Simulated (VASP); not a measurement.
Input of a VASP 6.6.1 run:

POSCAR

```
HfO2
1.0
    0.0000000000      2.3976562500      2.5575000000
    2.7173437500      0.0000000000      2.5575000000
    2.7173437500      2.3976562500      0.0000000000
Hf O
1 2
Direct
    0.0000000000      0.0000000000      0.0000000000
    0.2500000000      0.2500000000      0.2500000000
    0.7500000000      0.7500000000      0.7500000000
```

File INCAR.step1:

```
PREC = Accurate
ENCUT = 520
ISMEAR = 0
SIGMA = 0.05
LREAL = F
LASPH = T
NELM = 100
NBANDS = 18
GGA = PE
ALGO = Normal
EDIFF = 1E-4
LWAVE = T
LCHARG = F
```

The input INCAR.step2:

```
PREC = Accurate
ENCUT = 520
EDIFF = 1E-7
ISMEAR = 0
SIGMA = 0.05
LREAL = F
LASPH = T
NELM = 100
ALGO = Normal
ISIF = 2
LWAVE = F
LCHARG = F
METAGGA = R2SCAN
LMIXTAU = T
NBANDS = 18
ISTART = 1
```

Contents of KPOINTS:

```
Automatic mesh
0
Gamma
  8 8 8
```

Potentials or basis: VASP PAW PBE potentials, release 64 (Hf_pv, O).

The run is started by

```sh
$ cat potpaw_PBE.64/Hf_pv/POTCAR potpaw_PBE.64/O/POTCAR > POTCAR
$ cp INCAR.step1 INCAR
$ mpirun -np 1 vasp_std > vasp.out
$ cp INCAR.step2 INCAR
$ mpirun -np 1 vasp_std > vasp.out
```

Task: What does it give for the band gap on the k mesh?

Result: 2.65 eV (least direct gap 3.12 eV).

Task: Predict the pressure.

Result: -10.6 GPa.

Stress tensor (GPa, compression positive):
```
-41.05   0.00   0.00
  0.00  20.07   0.00
  0.00   0.00 -10.71
```

Caveat: the cell differs from its parent crystal (strain +0.0625 x Voigt [1, -1, 0, 0, 0, 0]); the stress differs along the axes, from -41 to 20 GPa; the PAW data sets were made with another functional, which shifts forces and pressure a little; spin-orbit coupling is left out, which moves the levels of the heavy elements. A k mesh can miss the band edges.

The r2SCAN single point behind this (3 atoms in its input) took 3.3 min of wall time on one MPI rank of AMD EPYC 9R45 (Zen 5). The host was shared with other jobs.
